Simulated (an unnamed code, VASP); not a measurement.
**GaSi in VASP and in the unnamed code**

File INCAR:

```
SYSTEM = GaSi
PREC     = Accurate       ! precision mode
ENCUT    = 600            ! plane-wave cutoff, eV
EDIFF    = 1E-7           ! SCF threshold, eV
ISMEAR   = 0              ! smearing method
SIGMA    = 0.1            ! smearing width, eV
LREAL    = .False.        ! projectors in reciprocal space
LASPH    = .True.         ! aspherical terms in the spheres
NELM     = 100            ! most SCF steps
ALGO     = Normal         ! electronic algorithm
ISIF     = 3              ! what is computed and relaxed
LWAVE    = .False.        ! write WAVECAR
LCHARG   = .False.        ! write CHGCAR
GGA      = PE             ! functional
IBRION   = 2              ! ionic algorithm
NSW      = 100            ! ionic steps
EDIFFG   = -0.01          ! ionic threshold
```

KPOINTS

```
regular mesh
0
Gamma
  22 22 12
  0 0 0
```

Contents of POSCAR:

```
GaSi
1.0
    2.6109099084      0.0000000000      0.0000000000
    0.0000000000      2.6109099084      0.0000000000
    0.0000000000      0.0000000000      5.2201692546
Ga Si
1 1
Direct
    0.5000000000      0.5000000000      0.5000000000
    0.5000000000      0.5000000000      0.0000000000
```

Input for the unnamed code:

```yaml
crystal:
  lattice:
    - [2.6109099084, 0.0, 0.0]
    - [0.0, 2.6109099084, 0.0]
    - [0.0, 0.0, 5.2201692546]
  atoms:
    - { symbol: Ga, position: [0.5, 0.5, 0.5] }
    - { symbol: Si, position: [0.5, 0.5, 0.0] }
basis:
  ecutwfc: 420
kpoints:
  mp_grid: { grid: [22, 22, 12] }
hamiltonian:
  xc: pbe
scf:
  occupations: { method: gaussian, width: 0.1 }
output:
  forces: true
  stress: true
  eigenvalues: true
relax:
  adjacent_minimum: "off"
  f_tol: 0.01
  max_steps: 80
  cell: { stress_tol: 0.05 }
```

Alike in both runs: task relaxation of cell and atoms; functional PBE; k mesh 22 × 22 × 12; occupations gaussian, width 0.1 eV; no spin polarisation.

|  | VASP | unnamed code |
| --- | --- | --- |
| version | VASP 6.6.1 | unnamed code |
| potentials or method | VASP PAW PBE potentials, release 64 (Ga_d, Si) | scalar-relativistic, plane waves, PAW |
| plane-wave cutoff (eV) | 600 | 420 |
| valence electrons in the cell | 17 | 17 |

VASP gave:

| Property | Result |
| --- | --- |
| gap on the k mesh at the Fermi level, each at its own relaxed structure (eV) | none |
| relaxed volume (Å³/atom) | 17.82 |
| relaxed length of the cell vector where the two differ most in proportion (Å) | 2.608 |

Task: Estimate the unnamed code's values.

Result: gap on the k mesh at the Fermi level, each at its own relaxed structure (eV): none; relaxed volume (Å³/atom): 17.79; relaxed length of the cell vector where the two differ most in proportion (Å): 2.606.

A gap of «none» marks a metal or a gap that the smearing closes.

How long it took:

- unnamed code: 17 s of wall time on 1 thread of an AMD EPYC 9R45 (Zen 5), started by `dft run input.yaml --threads 1 --pin off --max-ram 2560MiB --backend cpu --events-out ev --progress --plain --runs-dir out`.

Each run was timed once on a shared host, so it is rough. The unnamed code's time covers its whole relaxation, of 4 steps. The unnamed code was a development build. These times show the scale of the cost.
